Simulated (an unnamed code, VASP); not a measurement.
**Two plane-wave programs on AlGa2As3**

```
Al Ga As
1.0
     4.01253    0.00000    0.00000
     0.00000    4.01253    0.00000
     0.00000    0.00000    7.50880
Al Ga As
1 2 3
Direct
  0.00000 0.00000 0.50000
  0.50000 0.00000 0.00000
  0.00000 0.50000 0.00000
  0.00000 0.00000 0.22910
  0.00000 0.00000 0.77090
  0.50000 0.50000 0.00000
```

Alike in both runs: task relaxation of cell and atoms; functional PBE; k mesh 4 × 4 × 2; occupations gaussian, width 0.1 eV; no spin polarisation.

|  | VASP | unnamed code |
| --- | --- | --- |
| version | VASP 6.6.1 | unnamed code |
| potentials or method | VASP PAW PBE potentials, release 64 (Al, Ga_d, As), cutoff 600 eV | scalar-relativistic, plane waves, PAW |
| valence electrons in the cell | 44 | 74 |

```csv
,VASP,unnamed code,unnamed code less VASP
"gap on the k mesh at the Fermi level, each at its own relaxed structure (eV)",none,none,-
relaxed volume (Å³/atom),32.44,32.28,-0.156
relaxed cell length with the largest relative difference (Å),5.032,5.018,-0.0145
```

A gap of «none» marks a metal or a gap that the smearing closes. VASP's potentials hold 44 valence electrons a cell and the unnamed code's 74, so a difference there can come from the potentials and not from the codes.

The k mesh is coarse, so the values compare programs but aren't converged. Noted on VASP's run: the volume moved by over 15 %.

How long it took:

|  | VASP | unnamed code |
| --- | --- | --- |
| wall time | not given | 112 s |
| run on | 1 core | 1 thread |
| processor | Intel Xeon 6975P-C (Granite Rapids) | AMD EPYC (Zen 3) |
| launch command | `mpirun -np 1 vasp_std > vasp.out` | `dft run input.yaml --threads 1 --pin off --max-ram 2560MiB --backend cpu --events-out ev --progress --plain --runs-dir out` |

Each run was timed once on a host shared with other jobs, which can slow it. The unnamed code's time covers its whole relaxation, of 11 steps. The unnamed code was a development build.
